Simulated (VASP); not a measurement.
**LaHfO: relaxation of cell and atoms with PBE**

The system is LaHfO.

```xyz
3
Lattice="4.3137 0.0000 0.0000 -2.1569 3.7358 0.0000 0.0000 0.0000 4.3494" Properties=species:S:1:pos:R:3 pbc="T T T"
La    2.1569    1.2453    3.0623
Hf    0.0000    2.4905    4.1375
O     2.1569    1.2453    1.1460
```

The cell was built from a structure type or drawn by symmetry, and may not be a known phase.

```json
{
 "Program": "VASP 6.6.1",
 "Task": "relaxation of cell and atoms",
 "Functional": "PBE",
 "Potentials or basis": "VASP PAW PBE potentials, release 64 (La, Hf_pv, O)",
 "Cutoff": "600 eV",
 "k mesh": "5 × 5 × 5",
 "Occupations": "gaussian, width 0.2 eV",
 "Spin": "no spin polarisation",
 "Dipole correction": "no",
 "Further INCAR settings": "ALGO = Normal; EDIFF = 1e-07; IBRION = 2; EDIFFG = -0.08; NSW = 36; ISIF = 3"
}
```

* Relaxed volume: 21.50 Å³/atom
* Relaxed cell: a = 3.620 Å, b = 3.620 Å, c = 5.684 Å, α = 90.00°, β = 90.00°, γ = 120.00°
* Space group after relaxing (to 0.1 Å): P-6m2 (No. 187)
* Energy gained by relaxing: 2070.0 meV/atom
* Ionic steps: 19
* Pressure after relaxing: 0.1 GPa
* Largest force after relaxing: 0.073 eV/Å
* Band gap on the k mesh: zero (an odd number of electrons rules out a gap without spin polarisation)

Forces on the atoms (eV/Å):
```
La   0.000  0.000 -0.073
Hf   0.000  0.000  0.044
O    0.000  0.000  0.029
```

Stress tensor (GPa, compression positive):
```
0.01 0.00 0.00
0.00 0.01 0.00
0.00 0.00 0.21
```

The path:
```csv
step,energy change (eV),largest force (eV/Å),pressure (GPa),volume (Å³)
1,0.0000,4.9738,12.22,70.09
2,-1.1632,3.3056,-6.16,89.26
3,-1.2015,3.4322,-4.23,83.84
4,-2.2577,3.2638,-4.53,81.32
5,-4.2424,1.9356,-3.91,74.06
6,-4.7069,1.9439,-3.79,70.04
7,-4.7675,2.4560,-2.96,68.33
8,-5.3315,2.2330,-3.14,66.39
9,-6.0081,1.4383,2.49,62.19
10,-6.0337,1.0464,7.54,60.28
11,-6.0466,1.1621,5.95,60.83
12,-6.1791,0.6238,0.17,64.49
13,-6.1870,0.4669,-1.31,65.60
14,-6.2025,0.2270,-0.50,65.07
15,-6.2067,0.1046,0.16,64.61
16,-6.2087,0.1035,-0.04,64.70
17,-6.2092,0.1023,-0.23,64.76
18,-6.2092,0.1020,-0.27,64.77
19,-6.2100,0.0725,0.07,64.51
```

Final structure:
```
La Hf O
1.0
     3.62020    0.00000    0.00000
    -1.81010    3.13519    0.00000
     0.00000    0.00000    5.68381
La Hf O
1 1 1
Cartesian
  1.8101 1.0451 3.6485
  0.0000 2.0901 0.7899
  1.8101 1.0451 0.7841
```

Levels at points of the mesh, in eV from the Fermi level:
```
           k point  band 11  band 12  band 13  band 14  band 15  band 16
(0.00, 0.00, 0.00)    -5.55    -3.58     0.06     1.06     1.21     1.21
```

Wall time 4.2 min on 1 thread of Intel(R) Xeon(R) 6975P-C (Granite Rapids), on a shared host, peak memory 0.24 GiB.

Caveat: a cell axis changed by over 15 % at a fixed basis, so the end point is rough; spin-orbit coupling is left out, which moves the levels of the heavy elements; an odd number of electrons without spin polarisation forces a metal; a magnetic or distorted state may lie lower; the relaxation stopped at a loose force limit of 0.08 eV/Å, so its end isn't a converged minimum.
